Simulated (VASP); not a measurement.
# BeTe6 (P-62m) in VASP: single point with PBE

Aim: the single point of BeTe6 with PBE.

Program: VASP 6.6.1. These are calculated values, not measurements. Logs are shortened: lines on timing, memory, paths and dates and some standing lists are left out, and cuts for length are marked.

### Step 1. The cell of the first run

The structure is hexagonal, space group P-62m (No. 189). The conventional cell has a = 5.824 Å, b = 5.824 Å, c = 7.155 Å, α = 90.00°, β = 90.00°, γ = 120.00°. Within 3.4 Å of Be (site symmetry -62m) lie 6 Te at 2.56 Å. Within 3.7 Å of Te (site symmetry m) lie 1 Be at 2.56 Å and 8 Te at 3.07 to 3.69 Å.

The cell was generated, and may not be a known phase.

### Step 2. Single point, PBE

INCAR reads:

```
SYSTEM = BeTe6
ALGO     = Normal         ! electronic algorithm
EDIFF    = 1E-6           ! SCF threshold, eV
ENCUT    = 600            ! plane-wave cutoff, eV
GGA      = PE             ! functional
GGA_COMPAT= .FALSE.      
ISIF     = 2              ! what is computed and relaxed
ISMEAR   = 0              ! smearing method
LASPH    = .TRUE.         ! aspherical terms in the spheres
LCHARG   = .FALSE.        ! write CHGCAR
LREAL    = .FALSE.        ! projectors in reciprocal space
LWAVE    = .FALSE.        ! write WAVECAR
NBANDS   = 28             ! bands
NELM     = 120            ! most SCF steps
PREC     = Accurate       ! precision mode
SIGMA    = 0.2            ! smearing width, eV
```

KPOINTS reads:

```
k-points
0
G
  4 4 2
  0 0 0
```

POSCAR reads:

```
BeTe6
1.0
    5.8241946968      0.0000000000      0.0000000000
   -2.9120973484      5.0439005640      0.0000000000
    0.0000000000      0.0000000000      7.1553555948
Be Te
1 6
Direct
    0.0000000000      0.0000000000      0.0000000000
    0.6954392844      0.0000000000      0.7418034638
    0.0000000000      0.6954392844      0.7418034638
    0.3045607156      0.3045607156      0.7418034638
    0.6954392844      0.0000000000      0.2581965362
    0.0000000000      0.6954392844      0.2581965362
    0.3045607156      0.3045607156      0.2581965362
```

Potentials or basis: VASP PAW PBE potentials, release 64 (Be, Te).

Launch:

```
> cat potpaw_PBE.64/Be/POTCAR potpaw_PBE.64/Te/POTCAR > POTCAR
> mpirun -np 1 vasp_std > vasp.out
```

OUTCAR:

```text
SYSTEM = BeTe6
   EDIFF = 1E-6
   ENCUT = 600
   GGA = PE
   ISIF = 2
   ISMEAR = 0
   LASPH = .TRUE.
   LREAL = .FALSE.
   NELM = 120
   PREC = Accurate

 ion  position               nearest neighbor table
   1  0.000  0.000  0.000-   3 2.56   4 2.56   6 2.56   7 2.56   2 2.56   5 2.56
   2  0.695  0.000  0.742-   1 2.56   4 3.07   3 3.07   5 3.46   3 3.52   4 3.52   4 3.52   3 3.52

   3  0.000  0.695  0.742-   1 2.56   4 3.07   2 3.07   6 3.46   2 3.52   4 3.52   4 3.52   2 3.52

   4  0.305  0.305  0.742-   1 2.56   3 3.07   2 3.07   7 3.46   2 3.52   3 3.52   3 3.52   2 3.52

   5  0.695  0.000  0.258-   1 2.56   7 3.07   6 3.07   2 3.46   6 3.52   7 3.52   7 3.52   6 3.52

   6  0.000  0.695  0.258-   1 2.56   7 3.07   5 3.07   3 3.46   5 3.52   7 3.52   7 3.52   5 3.52

   7  0.305  0.305  0.258-   1 2.56   6 3.07   5 3.07   4 3.46   5 3.52   6 3.52   6 3.52   5 3.52

  LATTYP: Found a hexagonal cell.
 ALAT       =     5.8241946968
 C/A-ratio  =     1.2285570739

  Lattice vectors:

 A1 = (   5.8241946968,   0.0000000000,   0.0000000000)
 A2 = (  -2.9120973484,   5.0439005640,   0.0000000000)
 A3 = (   0.0000000000,   0.0000000000,   7.1553555948)

Analysis of symmetry for initial positions (statically):
=====================================================================
 Subroutine PRICEL returns:
 Original cell was already a primitive cell.

 Routine SETGRP: Setting up the symmetry group for a
 hexagonal supercell.

 Subroutine GETGRP returns: Found 12 space group operations
 (whereof 12 operations were pure point group operations)
 out of a pool of 24 trial point group operations.

The static configuration has the point symmetry D_3h.

Analysis of symmetry for dynamics (positions and initial velocities):
=====================================================================
 Subroutine PRICEL returns:
 Original cell was already a primitive cell.

 Routine SETGRP: Setting up the symmetry group for a
 hexagonal supercell.

 Subroutine GETGRP returns: Found 12 space group operations
 (whereof 12 operations were pure point group operations)
 out of a pool of 24 trial point group operations.

The dynamic configuration has the point symmetry D_3h.

 Subroutine INISYM returns: Found 12 space group operations
 (whereof 12 operations are pure point group operations),
 and found     1 'primitive' translations

----------------------------------------------------------------------------------------

                                     Primitive cell

  volume of cell :     210.2004

  direct lattice vectors                    reciprocal lattice vectors
     5.824194697  0.000000000  0.000000000     0.171697557  0.099129631  0.000000000
    -2.912097348  5.043900564  0.000000000     0.000000000  0.198259261  0.000000000
     0.000000000  0.000000000  7.155355595     0.000000000  0.000000000  0.139755458

  length of vectors
     5.824194697  5.824194697  7.155355595     0.198259261  0.198259261  0.139755458

  position of ions in fractional coordinates (direct lattice)
     0.000000000  0.000000000  0.000000000
     0.695439284  0.000000000  0.741803464
     0.000000000  0.695439284  0.741803464
     0.304560716  0.304560716  0.741803464
     0.695439284  0.000000000  0.258196536
     0.000000000  0.695439284  0.258196536
     0.304560716  0.304560716  0.258196536

  ion indices of the primitive-cell ions
   primitive index   ion index
                 1           1
                 2           2
                 3           3
                 4           4
                 5           5
                 6           6
                 7           7

----------------------------------------------------------------------------------------

 KPOINTS: k-points

Automatic generation of k-mesh.
 Grid dimensions read from file:
 generate k-points for:    4    4    2

 Generating k-lattice:

  Cartesian coordinates                     Fractional coordinates (reciprocal lattice)
     0.042924389  0.024782408  0.000000000     0.250000000  0.000000000  0.000000000
     0.000000000  0.049564815  0.000000000     0.000000000  0.250000000  0.000000000
     0.000000000  0.000000000  0.069877729     0.000000000  0.000000000  0.500000000

  Length of vectors
     0.049564815  0.049564815  0.069877729

  Shift w.r.t. Gamma in fractional coordinates (k-lattice)
     0.000000000  0.000000000  0.000000000

 Subroutine IBZKPT returns following result:
 ===========================================

 Found      8 irreducible k-points:

 Following reciprocal coordinates:
            Coordinates               Weight
  0.000000  0.000000  0.000000      1.000000
  0.250000  0.000000  0.000000      6.000000
  0.500000  0.000000  0.000000      3.000000
  0.250000  0.250000  0.000000      6.000000
  0.000000  0.000000  0.500000      1.000000
  0.250000  0.000000  0.500000      6.000000
  0.500000  0.000000  0.500000      3.000000
  0.250000  0.250000  0.500000      6.000000
   k-points           NKPTS =      8   k-points in BZ     NKDIM =      8   number of bands    NBANDS=     28
   number of dos      NEDOS =    301   number of ions     NIONS =      7
   total plane-waves  NPLWV = 138240
   dimension x,y,z NGX =    48 NGY =   48 NGZ =   60
   dimension x,y,z NGXF=    96 NGYF=   96 NGZF=  120
   ions per type =               1   6
   NGX,Y,Z   is equivalent  to a cutoff of  13.70, 13.70, 13.94 a.u.
   NGXF,Y,Z  is equivalent  to a cutoff of  27.40, 27.40, 27.88 a.u.
 SYSTEM =  BeTe6
   PREC   = accura    normal or accurate (medium, high low for compatibility)
   ISTART =      0    job   : 0-new  1-cont  2-samecut
   ICHARG =      2    charge: 1-file 2-atom 10-const
   ISPIN  =      1    spin polarized calculation?
   LNONCOLLINEAR =      F non collinear calculations
   LSORBIT =      F    spin-orbit coupling
   LASPH  =      T    aspherical Exc in radial PAW
   ENCUT  =  600.0 eV  44.10 Ry    6.64 a.u.  11.63 11.63 14.29*2*pi/ulx,y,z
   NELM   =    120;   NELMIN=  2; NELMDL= -5     # of ELM steps
   EDIFF  = 0.1E-05   stopping-criterion for ELM
   LREAL  =      F    real-space projection
   EDIFFG = 0.1E-04   stopping-criterion for IOM
   NSW    =      0    number of steps for IOM
   IBRION =     -1    ionic relax: 0-MD 1-quasi-New 2-CG
   NFREE  =      0    steps in history (QN), initial steepest desc. (CG)
   ISIF   =      2    stress and relaxation
   ISYM   =      2    0-nonsym 1-usesym 2-fastsym
   POTIM  = 0.5000    time-step for ionic-motion
   TEBEG  =    0.0;   TEEND  =   0.0 temperature during run
   PSTRESS=    0.0 pullay stress
   NELECT =      38.0000    total number of electrons
   NUPDOWN=      -1.0000    fix difference up-down
   EMIN   =  10.00;   EMAX   =-10.00  energy-range for DOS
   EFERMI =   0.00;   METHOD = LEGACY
   ISMEAR =     0;   SIGMA  =   0.20  broadening in eV -4-tet -1-fermi 0-gaus
   EFERMI_NEDOS =   21; number of points for ismear=-14 and -15
   IALGO  =     38    algorithm
   IMIX   =      4    mixing-type and parameters
     AMIX     =   0.40;   BMIX     =  1.00
     AMIX_MAG =   1.60;   BMIX_MAG =  1.00
  volume/ion in A,a.u.               =      30.03       202.64
  Fermi-wavevector in a.u.,A,eV,Ry     =   0.925674  1.749271 11.658461  0.856873
  Thomas-Fermi vector in A             =   2.051554
   LORBIT       =      0    0 simple, 1 ext, 2 COOP (PROOUT), +10 PAW based schemes
   GGA     = PE    functional components
   LHFCALC =     F    Hartree Fock is set to
   AEXX    =    0.0000 exact exchange contribution
   IVDW    =     0    specifies the selected vdW correction
   LEPSILON=     F    determine dielectric tensor
   LRPA    =     F    only Hartree local field effects (RPA)
 non-spin polarized calculation
 Gauss-broadening in eV      SIGMA  =   0.20
  energy-cutoff  :      600.00
  volume of cell :      210.20
 maximum number of plane-waves:      7043
 NGX is ok and might be reduce to    48

 number of electron      38.0000001 magnetization

 Free energy of the ion-electron system (eV)
  ---------------------------------------------------
  ext. energy  EPLUGINS =         0.00000000
  ---------------------------------------------------
  free energy    TOTEN  =       -21.38170611 eV

  energy without entropy =      -21.32976350  energy(sigma->0) =      -21.35573480

 E-fermi :   6.2057     XC(G=0):  -9.1962

 val. band max:        6.1104676268   @ k =   0.5000   0.0000   0.0000
 cond. band min:       6.2542771758   @ k =   0.2500   0.2500   0.0000
 fundamental gap:      0.1438095490
 Fermi energy:         6.2056556857

 k-point     1 :       0.0000    0.0000    0.0000
  band No.  band energies     occupation
      1      -7.5127      2.00000
      2      -6.6320      2.00000
      3      -4.4011      2.00000
      4      -4.4011      2.00000
      5      -3.4516      2.00000
      6      -3.4516      2.00000
[... 20 lines left out ...]
     27       9.3045      0.00000
     28      10.1154      0.00000

 k-point     2 :       0.2500    0.0000    0.0000
  band No.  band energies     occupation
      1      -7.2451      2.00000
      2      -6.3661      2.00000
      3      -4.9437      2.00000
      4      -4.6028      2.00000
      5      -4.0051      2.00000
      6      -3.6554      2.00000
[... 20 lines left out ...]
     27       9.7113      0.00000
     28      10.5884      0.00000

 k-point     3 :       0.5000    0.0000    0.0000
  band No.  band energies     occupation
      1      -6.7916      2.00000
      2      -5.9229      2.00000
      3      -5.6646      2.00000
      4      -4.7645      2.00000
      5      -4.7255      2.00000
      6      -3.8184      2.00000
[... 120 lines left out ...]
      3      -5.2901      2.00000
      4      -5.2170      2.00000
      5      -4.3771      2.00000
      6      -4.3260      2.00000
[... 20 lines left out ...]
     27      11.1400      0.00000
     28      11.4916      0.00000

 k-point     8 :       0.2500    0.2500    0.5000
  band No.  band energies     occupation
      1      -6.4422      2.00000
      2      -6.4386      2.00000
      3      -5.0072      2.00000
      4      -4.9489      2.00000
      5      -4.6908      2.00000
      6      -4.6285      2.00000
[... 20 lines left out ...]
     27      10.4923      0.00000
     28      11.5263      0.00000

------------------------ aborting loop because EDIFF is reached ----------------------------------------

  FORCE on cell =-STRESS in cart. coord.  units (eV):
  Direction    XX          YY          ZZ          XY          YZ          ZX
  --------------------------------------------------------------------------------------
  -------------------------------------------------------------------------------------
  Total        0.0899452      0.0899452      0.0528658      0.0000000      0.0000000     -0.0000000
  in kB        0.6855748      0.6855748      0.4029507      0.0000000      0.0000000     -0.0000000
  external PRESSURE =       0.5913668 kB  Pullay stress =       0.0000000 kB

 VOLUME and BASIS-vectors are now :
 -----------------------------------------------------------------------------
  energy-cutoff  :      600.00
  volume of cell :      210.20
      direct lattice vectors                 reciprocal lattice vectors
     5.824194697  0.000000000  0.000000000     0.171697557  0.099129631  0.000000000
    -2.912097348  5.043900564  0.000000000     0.000000000  0.198259261  0.000000000
     0.000000000  0.000000000  7.155355595     0.000000000  0.000000000  0.139755458

 POSITION                                       TOTAL-FORCE (eV/Angst)
 -----------------------------------------------------------------------------------
      0.00000      0.00000      0.00000         0.000000      0.000000      0.000000
      4.05037      0.00000      5.30787        -0.007248      0.000000     -0.003589
     -2.02519      3.50773      5.30787         0.003624     -0.006277     -0.003589
      0.88691      1.53617      5.30787         0.003624      0.006277     -0.003589
      4.05037      0.00000      1.84749        -0.007248      0.000000      0.003589
     -2.02519      3.50773      1.84749         0.003624     -0.006277      0.003589
      0.88691      1.53617      1.84749         0.003624      0.006277      0.003589
 -----------------------------------------------------------------------------------
    total drift:                               -0.000000     -0.000000     -0.000000

  FREE ENERGIE OF THE ION-ELECTRON SYSTEM (eV)
  ---------------------------------------------------
  free  energy   TOTEN  =       -21.3817061112 eV

  energy  without entropy=      -21.3297634966  energy(sigma->0) =      -21.35573480
```

Run time: 74 s. Hardware: 1 thread of Intel Xeon 8481C, shared host; peak memory 0.36 GiB.

Results:

- Free energy: -21.3817 eV
- Pressure: 0.1 GPa
- Largest force: 0.008 eV/Å
- Band gap on the k mesh: zero (bands 19 and 20 overlap by 2.61 eV)

Forces in eV/Å, atoms in the order of the input:
```
Be   0.000  0.000  0.000
Te  -0.007  0.000 -0.004
Te   0.004 -0.006 -0.004
Te   0.004  0.006 -0.004
Te  -0.007  0.000  0.004
Te   0.004 -0.006  0.004
Te   0.004  0.006  0.004
```

Levels at points of the mesh, in eV from the Fermi level:
| k point | band 15 | band 16 | band 17 | band 18 | band 19 | band 20 | band 21 | band 22 | band 23 | band 24 |
| --- | --- | --- | --- | --- | --- | --- | --- | --- | --- | --- |
| (0.00, 0.00, 0.00) | -3.12 | -3.12 | -2.28 | -1.40 | 1.37 | 1.37 | 1.62 | 2.18 | 2.18 | 2.96 |
| (0.50, 0.00, 0.00) | -1.53 | -1.30 | -0.85 | -0.33 | -0.10 | 0.37 | 0.51 | 0.81 | 1.13 | 1.16 |
| (0.00, 0.00, 0.50) | -2.86 | -2.71 | -1.41 | -1.41 | -1.24 | -1.24 | 2.65 | 2.65 | 2.68 | 2.68 |
| (0.50, 0.00, 0.50) | -2.06 | -1.98 | -1.70 | -1.58 | -0.84 | -0.70 | 0.35 | 0.39 | 0.67 | 0.77 |

Caveat: the k points lie up to 0.44 Å⁻¹ apart, too coarse for converged energies and pressures of a metal; spin-orbit coupling is left out, which moves the levels of the heavy elements.

The gap in the log of VASP goes by the Fermi energy; the results here count the filled bands.